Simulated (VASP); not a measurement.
A run of VASP 6.6.1 is set up as follows.

Contents of INCAR:

```
SYSTEM = Cs
PREC     = Accurate       ! precision mode
ENCUT    = 520            ! plane-wave cutoff, eV
EDIFF    = 1E-6           ! SCF threshold, eV
ISMEAR   = 0              ! smearing method
SIGMA    = 0.05           ! smearing width, eV
LREAL    = .False.        ! projectors in reciprocal space
LASPH    = .True.         ! aspherical terms in the spheres
NELM     = 150            ! most SCF steps
ALGO     = Normal         ! electronic algorithm
ISIF     = 2              ! what is computed and relaxed
LWAVE    = .False.        ! write WAVECAR
LCHARG   = .False.        ! write CHGCAR
MAGMOM   = 0 0 0          ! initial moments
LORBIT   = 11             ! projections on sites
LSORBIT  = .True.         ! spin-orbit coupling
GGA_COMPAT= .False.      
LORBMOM  = .True.       
GGA      = PE             ! functional
NBANDS   = 20             ! bands
```

Contents of KPOINTS:

```
regular mesh
0
Gamma
  10 10 10
  0 0 0
```

Contents of POSCAR:

```
Cs
1.0
    0.0000000000      3.8112616062      3.8112616062
    3.8112616062      0.0000000000      3.8112616062
    3.8112616062      3.8112616062      0.0000000000
Cs
1
Direct
    0.0000000000      0.0000000000      0.0000000000
```

Potentials or basis: VASP PAW PBE potentials, release 64 (Cs_sv).

Command:

```sh
$ cat potpaw_PBE.64/Cs_sv/POTCAR > POTCAR
$ mpirun -np 1 vasp_ncl > vasp.out
```

**Question.** Predict the pressure.

**Answer.** 0.1 GPa.

**Question.** Predict the net moment.

**Answer.** 0.00 μB per cell.

Moments on the atoms (μB; x, y, z):
```
Cs  0.00 0.00 0.00
```

Run time: the PBE single point with spin-orbit coupling behind this took 2.5 min of wall time on one MPI rank of AMD EPYC 7R13 (Zen 3). The host was shared, so the time is rough.
